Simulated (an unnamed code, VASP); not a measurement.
# One calculation of MgB, two programs

```
Mg B
1.0
     2.89522    0.00000    0.00000
     0.00000    2.89522    0.00000
     0.00000    0.00000    2.89522
Mg B
1 1
Direct
  0.00000 0.00000 0.00000
  0.50000 0.50000 0.50000
```

Alike in both runs: functional PBE; k mesh 14 × 14 × 14; occupations gaussian, width 0.1 eV; no spin polarisation.

The unnamed code relaxed the structure, and its values are those at the end. VASP's run is a single point on that final structure, the one shown.

```csv
,VASP,unnamed code
version,VASP 6.6.1,unnamed code
potentials or method,"VASP PAW PBE potentials, release 64 (Mg, B), cutoff 520 eV","scalar-relativistic, plane waves, PAW"
valence electrons in the cell,5,13
```

The unnamed code gave:

```
gap on the k mesh at the Fermi level (eV) : none
pressure (GPa)                            : -0.1
```

What did VASP give for the same quantities?

gap on the k mesh at the Fermi level (eV): none; pressure (GPa): -0.3.

A gap of «none» marks a metal or a gap that the smearing closes. The functional is the same, so the differences come from potentials, cutoffs and numerics. VASP's potentials hold 5 valence electrons a cell and the unnamed code's 13, so a difference there can come from the potentials and not from the codes.
